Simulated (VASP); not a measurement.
A run of VASP 6.6.1 is set up as follows.

File INCAR:

```
SYSTEM = AlCo
PREC = Accurate ; ENCUT = 520
EDIFF = 1E-7 ; ISMEAR = 0
SIGMA = 0.05 ; LREAL = Auto
LASPH = .True. ; NELM = 100
ALGO = Normal ; ISIF = 2
LWAVE = .False. ; LCHARG = .True.
GGA = PS ; LELF = .True.
LVHAR = .True. ; NBANDS = 62
```

The input KPOINTS:

```
Automatic mesh
0
Gamma
  1 1 11
  0 0 0
```

Contents of POSCAR:

```
AlCo
1.0
   13.6000000000      0.0000000000      0.0000000000
    0.0000000000     13.3000000000      0.0000000000
    0.0000000000      0.0000000000      4.8888615574
Al Co
8 8
Direct
    0.3305418059      0.3499346336      0.0000000000
    0.3305418059      0.6500653664      0.0000000000
    0.5847290970      0.5000000000      0.0000000000
    0.5000000000      0.3499346336      0.3333333333
    0.5000000000      0.6500653664      0.3333333333
    0.4152709030      0.5000000000      0.6666666667
    0.6694581941      0.3499346336      0.6666666667
    0.6694581941      0.6500653664      0.6666666667
    0.4152709030      0.5000000000      0.1666666667
    0.3305418059      0.3499346336      0.5000000000
    0.3305418059      0.6500653664      0.5000000000
    0.6694581941      0.3499346336      0.1666666667
    0.6694581941      0.6500653664      0.1666666667
    0.5847290970      0.5000000000      0.5000000000
    0.5000000000      0.3499346336      0.8333333333
    0.5000000000      0.6500653664      0.8333333333
```

Potentials or basis: VASP PAW PBE potentials, release 64 (Al, Co).

Command:

```console
$ cat potpaw_PBE.64/Al/POTCAR potpaw_PBE.64/Co/POTCAR > POTCAR
$ mpirun -np 1 vasp_std > vasp.out
```

Problem. Predict the largest force.

Solution. 1.582 eV/Å.

Problem. Predict the band gap on the k mesh.

Solution. Zero (bands 48 and 49 overlap by 0.12 eV).

Forces in eV/Å, atoms in the order of the input:
```
Al   0.428  0.217 -0.023
Al   0.428 -0.217 -0.023
Al   0.553  0.000  0.096
Al   0.000 -0.574  0.000
Al   0.000  0.574  0.000
Al  -0.553  0.000 -0.096
Al  -0.428  0.217  0.023
Al  -0.428 -0.217  0.023
Co  -0.830  0.000  0.354
Co   1.382  0.768 -0.056
Co   1.382 -0.768 -0.056
Co  -1.382  0.768  0.056
Co  -1.382 -0.768  0.056
Co   0.830  0.000 -0.354
Co   0.000  0.517  0.000
Co   0.000 -0.517  0.000
```

Caveat: the PAW data sets were made with another functional, which shifts forces and pressure a little; the run has no spin polarisation. Spin polarisation is off, so any magnetic state and its effect on volume and gap are missing.

The PBEsol single point behind this (16 atoms in its input) needed 9.1 min (wall time) on one MPI rank of Intel Xeon 6975P-C (Granite Rapids). The host was shared with other jobs.
